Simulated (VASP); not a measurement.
Here is a VASP 6.6.1 calculation.

File INCAR:

```
  ALGO = Normal
  EDIFF = 1E-6
  ENCUT = 520
  GGA = CA
  ISIF = 2
  ISMEAR = 1
  LASPH = True
  LCHARG = False
  LREAL = False
  LWAVE = False
  NBANDS = 16
  NELM = 100
  PREC = Accurate
  SIGMA = 0.1
```

File KPOINTS:

```
k-points
0
Gamma
  6 6 5
```

POSCAR

```
YSi2
1.0
    3.8500000000      0.0000000000      0.0000000000
   -1.9250000000      3.3342000000      0.0000000000
    0.0000000000      0.0000000000      4.1400000000
Y Si
1 2
Direct
    0.9952300000      0.9995800000      0.9999400000
    0.3346200000      0.6846300000      0.5148438164
    0.6585000000      0.3270400000      0.4952000000
```

Potentials or basis: VASP PAW LDA potentials, release 64 (Y_sv, Si).

Launch:

```console
$ cat potpaw_LDA.64/Y_sv/POTCAR potpaw_LDA.64/Si/POTCAR > POTCAR
$ mpirun -np 1 vasp_std > vasp.out
```

(1) Estimate the pressure.

(2) Predict the largest force.

Results:

(1) 5.6 GPa.

(2) 1.371 eV/Å.

Caveat: the cell stands under pressure; forces of over 1 eV/Å act on the atoms, so gaps and moduli don't describe the material at rest.

The LDA single point behind this (3 atoms in its input) took 79 s (wall time) on one MPI rank of Intel Xeon 8259CL. The host was shared with other jobs.
